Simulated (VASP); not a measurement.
## Ge: single point with LDA

The system is Ge.

```
Ge
1.0
     0.00000    2.82891    2.82891
     2.82891    0.00000    2.82891
     2.82891    2.82891    0.00000
Ge
2
Direct
  0.99823 0.00177 0.99823
  0.25000 0.25000 0.25000
```

```
Program                : VASP 6.6.1
Task                   : single point
Functional             : LDA
Potentials or basis    : VASP PAW LDA potentials, release 64 (Ge_d)
Cutoff                 : 500 eV
k mesh                 : 6 × 6 × 6
Occupations            : gaussian, width 0.01 eV
Spin                   : no spin polarisation
Dipole correction      : no
Further INCAR settings : ALGO = Normal; EDIFF = 1e-06; NBANDS = 21
```

```json
{
  "Pressure": "-1.1 GPa",
  "Largest force": "0.071 eV/Å",
  "Band gap on the k mesh": "0.04 eV"
}
```

Forces in eV/Å, atoms in the order of the input:
```
Ge   0.000  0.071  0.000
Ge   0.000 -0.071  0.000
```

Stress tensor (GPa, compression positive):
```
-1.15  0.00 -0.30
 0.00 -1.03  0.00
-0.30  0.00 -1.15
```

Levels at points of the mesh, in eV from the valence-band top:
| k point | band 10 | band 11 | band 12 | band 13 | band 14 | band 15 | band 16 | band 17 | band 18 | band 19 |
| --- | --- | --- | --- | --- | --- | --- | --- | --- | --- | --- |
| (0.00, 0.00, 0.00) | -24.68 | -12.81 | -0.14 | -0.04 | 0.00 | 0.04 | 2.49 | 2.52 | 2.56 | 6.20 |
| (0.50, 0.00, 0.00) | -24.65 | -10.71 | -7.66 | -1.43 | -1.38 | 0.08 | 3.69 | 3.75 | 6.97 | 10.36 |
| (0.00, 0.50, 0.00) | -24.65 | -10.73 | -7.61 | -1.43 | -1.39 | 0.05 | 3.67 | 3.74 | 6.95 | 10.42 |
| (0.50, 0.50, 0.00) | -24.64 | -8.93 | -8.93 | -3.08 | -3.08 | 0.66 | 0.66 | 9.41 | 9.41 | 11.43 |
| (0.50, 0.00, 0.50) | -24.63 | -8.96 | -8.89 | -3.09 | -3.07 | 0.63 | 0.68 | 9.38 | 9.43 | 11.39 |

Run time: 32 s on 1 thread of Intel Xeon 8481C, on a shared host, peak memory 0.16 GiB.

A k mesh can miss the band edges.
